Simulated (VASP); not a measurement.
Write the native input for VASP 6.6.1 that does the following.

```
Task                   : relaxation of cell and atoms
Functional             : PBE
Potentials or basis    : VASP PAW PBE potentials, release 64 (Ti_sv, Sn_d, Te)
Cutoff                 : 600 eV
k mesh                 : 12 × 12 × 6
Occupations            : gaussian, width 0.1 eV
Spin                   : no spin polarisation
Dipole correction      : no
Further INCAR settings : ALGO = Normal; EDIFF = 1e-06; IBRION = 2; EDIFFG = -0.01; NSW = 100; ISIF = 3
```

The structure of Ti2SnTe3 lies in POSCAR:

```
Ti2SnTe3
1.0
    5.2605346572      0.0000000000      0.0000000000
   -2.6302673286      4.5557566507      0.0000000000
    0.0000000000      0.0000000000      6.3368788108
Ti Sn Te
2 1 3
Direct
    0.0000000000      0.0000000000      0.2051845389
    0.0000000000      0.0000000000      0.7948154611
    0.3333333333      0.6666666667      0.0000000000
    0.3333333333      0.6666666667      0.5000000000
    0.6666666667      0.3333333333      0.0000000000
    0.6666666667      0.3333333333      0.5000000000
```

The cell was generated, and may not be a known phase.

One way to write it, as run:

INCAR

```
SYSTEM = Ti2SnTe3
ALGO = Normal ; EDIFF = 1E-6
EDIFFG = -0.01 ; ENCUT = 600
GGA = PE ; IBRION = 2
ISIF = 3 ; ISMEAR = 0
LASPH = .True. ; LCHARG = .False.
LREAL = .False. ; LWAVE = .False.
NELM = 60 ; NSW = 100
PREC = Accurate ; SIGMA = 0.1
```

KPOINTS

```
k-points
0
Gamma
  12 12 6
  0 0 0
```

Potentials or basis: VASP PAW PBE potentials, release 64 (Ti_sv, Sn_d, Te).

Run with:

```sh
$ cat potpaw_PBE.64/Ti_sv/POTCAR potpaw_PBE.64/Sn_d/POTCAR potpaw_PBE.64/Te/POTCAR > POTCAR
$ mpirun -np 1 vasp_std > vasp.out
```

It gave:

The relaxed volume is 25.15 Å³/atom, the relaxed cell is a = 5.332 Å, b = 5.332 Å, c = 6.129 Å, α = 90.00°, β = 90.00°, γ = 120.00° and the space group after relaxing (to 0.1 Å) is P-6m2 (No. 187). The energy gained by relaxing is 13.8 meV/atom. The ionic steps are 9 and the pressure after relaxing is 0.0 GPa. The largest force after relaxing is 0.010 eV/Å and the band gap on the k mesh is zero (bands 28 and 29 overlap by 1.12 eV).

Caveat: spin-orbit coupling is left out, which moves the levels of the heavy elements.

Wall time 100 min on 1 thread of Intel Xeon 8259CL, with other jobs on the host, peak memory 0.66 GiB.
